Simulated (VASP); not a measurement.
Set up this calculation in VASP 6.6.1, as the native input.

| Quantity | Value |
| --- | --- |
| Task | electric field gradients |
| Functional | r2SCAN |
| Potentials or basis | VASP PAW PBE potentials, release 64 (O) |
| Cutoff | 580 eV |
| k mesh | 16 × 16 × 16 |
| Occupations | fermi-dirac, width 0.03 eV |
| Spin | no spin polarisation |
| Dipole correction | no |
| Further INCAR settings | ALGO = Normal; EDIFF = 1e-08; NBANDS = 9 |

Crystal: O.

```
CELL_PARAMETERS angstrom
0.00000 1.58639 1.58639
1.58639 0.00000 1.58639
1.58639 1.58639 0.00000
ATOMIC_POSITIONS crystal
O 0.00000 0.00000 0.00000
```

One way to write it, as run:

POSCAR

```
O
1.0
    0.0000000000      1.5863868670      1.5863868670
    1.5863868670      0.0000000000      1.5863868670
    1.5863868670      1.5863868670      0.0000000000
O
1
Direct
    0.0000000000      0.0000000000      0.0000000000
```

INCAR.step1

```
SYSTEM = O
PREC = Accurate
ENCUT = 580
ISMEAR = -1
SIGMA = 0.03
LREAL = .False.
LASPH = .True.
NELM = 120
NBANDS = 9
GGA = PE
ALGO = Normal
EDIFF = 1E-5
LWAVE = .True.
LCHARG = .False.
GGA_COMPAT = .False.
```

INCAR.step2

```
SYSTEM = O
PREC = Accurate
ENCUT = 580
EDIFF = 1E-8
ISMEAR = -1
SIGMA = 0.03
LREAL = .False.
LASPH = .True.
NELM = 120
ALGO = Normal
ISIF = 2
LWAVE = .False.
LCHARG = .False.
METAGGA = R2SCAN
LMIXTAU = .True.
LEFG = .True.
NBANDS = 9
ISTART = 1
GGA_COMPAT = .False.
```

KPOINTS

```
regular mesh
0
Gamma
  16 16 16
  0 0 0
```

Potentials or basis: VASP PAW PBE potentials, release 64 (O).

Command:

```bash
$ cat potpaw_PBE.64/O/POTCAR > POTCAR
$ cp INCAR.step1 INCAR
$ mpirun -np 1 vasp_std > vasp.out
$ cp INCAR.step2 INCAR
$ mpirun -np 1 vasp_std > vasp.out
```

Results of the run:

* Pressure: -5.8 GPa
* Band gap on the k mesh: zero (bands 3 and 4 overlap by 3.46 eV)
* Largest electric field gradient by atom: under 0.05 V/Å² on every atom

Caveat: the cell stands under tension; the PAW data sets were made with another functional, which shifts forces and pressure a little.

Run time: 24 s on 1 thread of Intel(R) Xeon(R) 6975P-C (Granite Rapids), with other jobs on the host, peak memory 0.11 GiB.
